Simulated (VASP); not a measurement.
# CdS (Cm) in VASP: single point with LDA

Aim: the single point of CdS with LDA.

Program: VASP 6.6.1. These are calculated values, not measurements. Logs are shortened: lines on timing, memory, paths and dates and some standing lists are left out, and cuts for length are marked.

## Step 1: The cell of the first run

The structure is monoclinic, space group Cm (No. 8). Conventional cell: a = 7.381 Å, b = 4.261 Å, c = 5.804 Å, α = 90.00°, β = 90.00°, γ = 90.00°. Cd (site symmetry m) has 3 S at 2.33 to 2.76 Å within 3.1 Å. Within 3.1 Å of S (site symmetry m) lie 3 Cd at 2.33 to 2.76 Å.

## Step 2: Single point, LDA

INCAR

```
SYSTEM = CdS
  PREC = Accurate
  ENCUT = 630
  EDIFF = 1E-6
  ISMEAR = 0
  SIGMA = 0.05
  LREAL = .False.
  LASPH = .True.
  NELM = 120
  ALGO = Normal
  ISIF = 2
  LWAVE = .False.
  LCHARG = .True.
  GGA = CA
  LELF = .True.
  LVHAR = .True.
  NBANDS = 20
  GGA_COMPAT = .False.
```

KPOINTS

```
regular mesh
0
Gamma
  9 9 6
  0 0 0
```

POSCAR

```
CdS
1.0
    4.2611695877      0.0000000000      0.0000000000
   -2.1305847939      3.6902811128      0.0000000000
    0.0000000000      0.0000000000      5.8041729400
Cd S
1 1
Direct
    0.0000000000      0.0000000000      0.4426919200
    0.7479453887      0.3739726944      0.4332859383
```

Potentials or basis: VASP PAW LDA potentials, release 64 (Cd_sv_GW, S).

Started as:

```sh
$ cat potpaw_LDA.64/Cd_sv_GW/POTCAR potpaw_LDA.64/S/POTCAR > POTCAR
$ mpirun -np 1 vasp_std > vasp.out
```

OUTCAR:

```text
SYSTEM = CdS
   PREC = Accurate
   ENCUT = 630
   EDIFF = 1E-6
   ISMEAR = 0
   LREAL = .False.
   LASPH = .True.
   NELM = 120
   ISIF = 2
   GGA = CA

 ion  position               nearest neighbor table
   1  0.000  0.000  0.443-   2 2.33   2 2.33
   2  0.748  0.374  0.433-   1 2.33   1 2.33

  LATTYP: Found a hexagonal cell.
 ALAT       =     4.2611695877
 C/A-ratio  =     1.3621079426

  Lattice vectors:

 A1 = (   4.2611695877,   0.0000000000,   0.0000000000)
 A2 = (  -2.1305847939,   3.6902811128,   0.0000000000)
 A3 = (   0.0000000000,   0.0000000000,   5.8041729400)

Analysis of symmetry for initial positions (statically):
=====================================================================
 Subroutine PRICEL returns:
 Original cell was already a primitive cell.

 Routine SETGRP: Setting up the symmetry group for a
 hexagonal supercell.

 Subroutine GETGRP returns: Found  2 space group operations
 (whereof  2 operations were pure point group operations)
 out of a pool of 24 trial point group operations.

The static configuration has the point symmetry C_1h.

Analysis of symmetry for dynamics (positions and initial velocities):
=====================================================================
 Subroutine PRICEL returns:
 Original cell was already a primitive cell.

 Routine SETGRP: Setting up the symmetry group for a
 hexagonal supercell.

 Subroutine GETGRP returns: Found  2 space group operations
 (whereof  2 operations were pure point group operations)
 out of a pool of 24 trial point group operations.

The dynamic configuration has the point symmetry C_1h.

 Subroutine INISYM returns: Found  2 space group operations
 (whereof  2 operations are pure point group operations),
 and found     1 'primitive' translations

----------------------------------------------------------------------------------------

                                     Primitive cell

  volume of cell :      91.2701

  direct lattice vectors                    reciprocal lattice vectors
     4.261169588  0.000000000  0.000000000     0.234677353  0.135491033  0.000000000
    -2.130584794  3.690281113  0.000000000     0.000000000  0.270982066  0.000000000
     0.000000000  0.000000000  5.804172940     0.000000000  0.000000000  0.172289835

  length of vectors
     4.261169588  4.261169588  5.804172940     0.270982066  0.270982066  0.172289835

  position of ions in fractional coordinates (direct lattice)
     0.000000000  0.000000000  0.442691920
     0.747945389  0.373972694  0.433285938

  ion indices of the primitive-cell ions
   primitive index   ion index
                 1           1
                 2           2

----------------------------------------------------------------------------------------

 KPOINTS: regular mesh

Automatic generation of k-mesh.
 Grid dimensions read from file:
 generate k-points for:    9    9    6

 Generating k-lattice:

  Cartesian coordinates                     Fractional coordinates (reciprocal lattice)
     0.026075261  0.015054559  0.000000000     0.111111111 -0.000000000  0.000000000
     0.000000000  0.030109118  0.000000000     0.000000000  0.111111111  0.000000000
     0.000000000  0.000000000  0.028714973     0.000000000  0.000000000  0.166666667

  Length of vectors
     0.030109118  0.030109118  0.028714973

  Shift w.r.t. Gamma in fractional coordinates (k-lattice)
     0.000000000  0.000000000  0.000000000

 Subroutine IBZKPT returns following result:
 ===========================================

 Found    140 irreducible k-points:

 Following reciprocal coordinates:
            Coordinates               Weight
  0.000000  0.000000  0.000000      1.000000
  0.111111 -0.000000  0.000000      2.000000
  0.000000  0.111111  0.000000      4.000000
  0.222222 -0.000000  0.000000      2.000000
  0.000000  0.222222  0.000000      4.000000
  0.333333  0.000000  0.000000      2.000000
[... 16 lines left out ...]
 -0.222222 -0.444444  0.000000      4.000000
  0.444444  0.333333  0.000000      4.000000
 [... further k-points ...]
   k-points           NKPTS =    140   k-points in BZ     NKDIM =    140   number of bands    NBANDS=     20
   number of dos      NEDOS =    301   number of ions     NIONS =      2
   total plane-waves  NPLWV =  62208
   dimension x,y,z NGX =    36 NGY =   36 NGZ =   48
   dimension x,y,z NGXF=    72 NGYF=   72 NGZF=   96
   ions per type =               1   1
   NGX,Y,Z   is equivalent  to a cutoff of  14.05, 14.05, 13.75 a.u.
   NGXF,Y,Z  is equivalent  to a cutoff of  28.09, 28.09, 27.50 a.u.
 SYSTEM =  CdS
   PREC   = accura    normal or accurate (medium, high low for compatibility)
   ISTART =      0    job   : 0-new  1-cont  2-samecut
   ICHARG =      2    charge: 1-file 2-atom 10-const
   ISPIN  =      1    spin polarized calculation?
   LNONCOLLINEAR =      F non collinear calculations
   LSORBIT =      F    spin-orbit coupling
   LASPH  =      T    aspherical Exc in radial PAW
   ENCUT  =  630.0 eV  46.30 Ry    6.80 a.u.   8.72  8.72 11.88*2*pi/ulx,y,z
   NELM   =    120;   NELMIN=  2; NELMDL= -5     # of ELM steps
   EDIFF  = 0.1E-05   stopping-criterion for ELM
   LREAL  =      F    real-space projection
   EDIFFG = 0.1E-04   stopping-criterion for IOM
   NSW    =      0    number of steps for IOM
   IBRION =     -1    ionic relax: 0-MD 1-quasi-New 2-CG
   NFREE  =      0    steps in history (QN), initial steepest desc. (CG)
   ISIF   =      2    stress and relaxation
   ISYM   =      2    0-nonsym 1-usesym 2-fastsym
   POTIM  = 0.5000    time-step for ionic-motion
   TEBEG  =    0.0;   TEEND  =   0.0 temperature during run
   PSTRESS=    0.0 pullay stress
   NELECT =      26.0000    total number of electrons
   NUPDOWN=      -1.0000    fix difference up-down
   EMIN   =  10.00;   EMAX   =-10.00  energy-range for DOS
   EFERMI =   0.00;   METHOD = LEGACY
   ISMEAR =     0;   SIGMA  =   0.05  broadening in eV -4-tet -1-fermi 0-gaus
   EFERMI_NEDOS =   21; number of points for ismear=-14 and -15
   IALGO  =     38    algorithm
   IMIX   =      4    mixing-type and parameters
     AMIX     =   0.40;   BMIX     =  1.00
     AMIX_MAG =   1.60;   BMIX_MAG =  1.00
  volume/ion in A,a.u.               =      45.64       307.96
  Fermi-wavevector in a.u.,A,eV,Ry     =   1.077184  2.035582 15.787174  1.160325
  Thomas-Fermi vector in A             =   2.213088
   LORBIT       =      0    0 simple, 1 ext, 2 COOP (PROOUT), +10 PAW based schemes
   GGA     = CA    functional components
   LHFCALC =     F    Hartree Fock is set to
   AEXX    =    0.0000 exact exchange contribution
   IVDW    =     0    specifies the selected vdW correction
   LEPSILON=     F    determine dielectric tensor
   LRPA    =     F    only Hartree local field effects (RPA)
 non-spin polarized calculation
 Gauss-broadening in eV      SIGMA  =   0.05
  energy-cutoff  :      630.00
  volume of cell :       91.27
 maximum number of plane-waves:      3294
   NGX = 17   NGY = 17   NGZ = 23

 number of electron      26.0000006 magnetization

 Free energy of the ion-electron system (eV)
  ---------------------------------------------------
  ext. energy  EPLUGINS =         0.00000000
  ---------------------------------------------------
  free energy    TOTEN  =        -6.42323977 eV

  energy without entropy =       -6.42323977  energy(sigma->0) =       -6.42323977

 E-fermi :  -0.9017     XC(G=0):  -6.6043

 val. band max:       -1.2346962635   @ k =   0.0000   0.0000   0.5000
 cond. band min:      -0.1109667812   @ k =   0.0000   0.0000   0.0000
 fundamental gap:      1.1237294822
 Fermi energy:        -0.9017357140

 k-point     1 :       0.0000    0.0000    0.0000
  band No.  band energies     occupation
      1    -102.3477      2.00000
      2     -63.7665      2.00000
      3     -63.7261      2.00000
      4     -63.7079      2.00000
      5     -13.3478      2.00000
      6      -9.4320      2.00000
[... 12 lines left out ...]
     19       8.9724      0.00000
     20      10.0941      0.00000

 k-point     2 :       0.1111   -0.0000    0.0000
  band No.  band energies     occupation
      1    -102.3477      2.00000
      2     -63.7664      2.00000
      3     -63.7261      2.00000
      4     -63.7079      2.00000
      5     -13.3217      2.00000
      6      -9.4096      2.00000
[... 12 lines left out ...]
     19       9.7255      0.00000
     20       9.9401      0.00000

 k-point     3 :       0.0000    0.1111    0.0000
  band No.  band energies     occupation
      1    -102.3477      2.00000
      2     -63.7664      2.00000
      3     -63.7261      2.00000
      4     -63.7079      2.00000
      5     -13.2911      2.00000
      6      -9.4562      2.00000
[... 12 lines left out ...]
     19       9.7646      0.00000
     20       9.9339      0.00000

 k-point     4 :       0.2222   -0.0000    0.0000
  band No.  band energies     occupation
      1    -102.3477      2.00000
      2     -63.7664      2.00000
      3     -63.7261      2.00000
      4     -63.7080      2.00000
      5     -13.2562      2.00000
      6      -9.3513      2.00000
[... 12 lines left out ...]
     19       9.1811      0.00000
     20       9.6888      0.00000

 k-point     5 :       0.0000    0.2222    0.0000
  band No.  band energies     occupation
      1    -102.3477      2.00000
      2     -63.7664      2.00000
      3     -63.7262      2.00000
      4     -63.7079      2.00000
      5     -13.1419      2.00000
      6      -9.4824      2.00000
[... 12 lines left out ...]
     19       9.6093      0.00000
     20       9.7021      0.00000

 k-point     6 :       0.3333    0.0000    0.0000
  band No.  band energies     occupation
      1    -102.3477      2.00000
      2     -63.7664      2.00000
      3     -63.7261      2.00000
      4     -63.7080      2.00000
      5     -13.1832      2.00000
      6      -9.2823      2.00000
[... 12 lines left out ...]
     19       8.3547      0.00000
     20       8.4526      0.00000

 k-point     7 :       0.0000    0.3333    0.0000
  band No.  band energies     occupation
      1    -102.3477      2.00000
      2     -63.7664      2.00000
      3     -63.7263      2.00000
      4     -63.7079      2.00000
      5     -12.9619      2.00000
      6      -9.4637      2.00000
[... 12 lines left out ...]
     19       8.5579      0.00000
     20       9.0648      0.00000
[... 277 lines left out ...]
 k-point    20 :       0.2222    0.2222    0.0000
  band No.  band energies     occupation
      1    -102.3477      2.00000
      2     -63.7664      2.00000
      3     -63.7262      2.00000
      4     -63.7080      2.00000
      5     -13.0315      2.00000
      6      -9.3886      2.00000
[... 12 lines left out ...]
     19       7.5810      0.00000
     20       8.9464      0.00000

 k-point    21 :      -0.2222    0.4444    0.0000
  band No.  band energies     occupation
      1    -102.3477      2.00000
      2     -63.7664      2.00000
      3     -63.7264      2.00000
      4     -63.7079      2.00000
      5     -12.8571      2.00000
      6      -9.4275      2.00000
[... 12 lines left out ...]
     19       7.6895      0.00000
     20       9.2773      0.00000

 k-point    22 :       0.3333    0.2222    0.0000
  band No.  band energies     occupation
      1    -102.3477      2.00000
      2     -63.7664      2.00000
      3     -63.7262      2.00000
      4     -63.7080      2.00000
      5     -12.9948      2.00000
      6      -9.3447      2.00000
[... 12 lines left out ...]
     19       7.3903      0.00000
     20       8.2252      0.00000

 k-point    23 :      -0.2222   -0.4444    0.0000
  band No.  band energies     occupation
      1    -102.3477      2.00000
      2     -63.7664      2.00000
      3     -63.7264      2.00000
      4     -63.7080      2.00000
      5     -12.8167      2.00000
      6      -9.3890      2.00000
[... 12 lines left out ...]
     19       7.4888      0.00000
     20       8.4989      0.00000

 k-point    24 :       0.4444    0.3333    0.0000
  band No.  band energies     occupation
      1    -102.3477      2.00000
      2     -63.7664      2.00000
      3     -63.7263      2.00000
      4     -63.7080      2.00000
      5     -12.8887      2.00000
      6      -9.3929      2.00000
[... 12 lines left out ...]
     19       7.2286      0.00000
     20       8.4229      0.00000

 [... further k-points ...]

------------------------ aborting loop because EDIFF is reached ----------------------------------------

  FORCE on cell =-STRESS in cart. coord.  units (eV):
  Direction    XX          YY          ZZ          XY          YZ          ZX
  --------------------------------------------------------------------------------------
  -------------------------------------------------------------------------------------
  Total       -1.6712622     -0.1277587     -0.1006020     -1.3367133      0.0329373      0.0570488
  in kB      -29.3377337     -2.2427061     -1.7659909    -23.4649822      0.5781885      1.0014487
  external PRESSURE =     -11.1154769 kB  Pullay stress =       0.0000000 kB

 VOLUME and BASIS-vectors are now :
 -----------------------------------------------------------------------------
  energy-cutoff  :      630.00
  volume of cell :       91.27
      direct lattice vectors                 reciprocal lattice vectors
     4.261169588  0.000000000  0.000000000     0.234677353  0.135491033  0.000000000
    -2.130584794  3.690281113  0.000000000     0.000000000  0.270982066  0.000000000
     0.000000000  0.000000000  5.804172940     0.000000000  0.000000000  0.172289835

 POSITION                                       TOTAL-FORCE (eV/Angst)
 -----------------------------------------------------------------------------------
      0.00000      0.00000      2.56946         1.042398      0.601829     -0.002134
      2.39034      1.38006      2.51487        -1.042398     -0.601829      0.002134
 -----------------------------------------------------------------------------------
    total drift:                                0.000391      0.000225      0.000128

  FREE ENERGIE OF THE ION-ELECTRON SYSTEM (eV)
  ---------------------------------------------------
  free  energy   TOTEN  =        -6.4232397686 eV

  energy  without entropy=       -6.4232397686  energy(sigma->0) =       -6.42323977
```

Wall time 3.7 min (1 thread of Intel Xeon Platinum 8259CL at 2.50GHz (Skylake/Cascade Lake), shared host); peak memory 0.5 GiB.

What came out:

```yaml
Free_energy: -6.4232 eV
Pressure: -1.1 GPa
Largest_force: 1.204 eV/Å
Band_gap_on_the_k_mesh: 1.12 eV (least direct gap 1.14 eV)
```

Forces in eV/Å, atoms in the order of the input:
```
Cd   1.042  0.602 -0.002
S   -1.042 -0.602  0.002
```

Caveat: the cell differs from its parent crystal (all S atoms moved -0.300 Å, as atom 2 towards its neighbour atom 1 (Cd) at 2.461 Å); forces of over 1 eV/Å act on the atoms, so gaps and moduli don't describe the material at rest. A k mesh can miss the band edges.
